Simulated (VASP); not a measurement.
Runs of VASP 6.6.1 on PbS. The structure is that of space group C2/m (No. 12), or close to it. The cells are those of the table. 

```tsv
task	cell	gap on the mesh (eV)	largest force (eV/Å)
electric field gradients	a = 4.047, b = 4.047, c = 11.757 Å, angles 93.7, 93.7, 89.2°, 4 atoms	1.08	0.46
electric field gradients	a = 4.130, b = 4.130, c = 11.759 Å, angles 93.7, 93.7, 89.2°, 4 atoms	1.28	0.67
single point	a = 4.047, b = 4.047, c = 11.757 Å, angles 93.7, 93.7, 89.2°, 4 atoms	1.08	0.46
single point	a = 4.254, b = 4.254, c = 11.762 Å, angles 93.9, 93.9, 89.2°, 4 atoms	1.55	0.94
single point	a = 4.171, b = 4.171, c = 11.760 Å, angles 93.8, 93.8, 89.2°, 4 atoms	(a)	0.77
```

Alike in all rows: level PBEsol; potentials or basis VASP PAW PBE potentials, release 64 (Pb_d, S); no spin polarisation; k mesh 7 × 7 × 3; cutoff (eV) 520; smearing fermi-dirac 0.01 eV.

Q: Estimate the missing entries.

A: (a) 1.37.

Caveats: there is no dipole correction, which matters where the two faces differ; the PAW data sets were made with another functional, which shifts forces and pressure a little; spin-orbit coupling is left out, which moves the levels of the heavy elements.

A k mesh can miss the band edges, and the runs leave out spin-orbit coupling on Pb.

Timing: 5 timed runs behind this (inputs of 4 atoms) took 1.9 to 6.8 min of wall time each (median 2 min), on one MPI rank of AMD EPYC 9R45 (Zen 5) or Intel Xeon 8259CL. Launch command: `mpirun -np 1 vasp_std > vasp.out`. The hosts were shared with other jobs, which can slow a run.
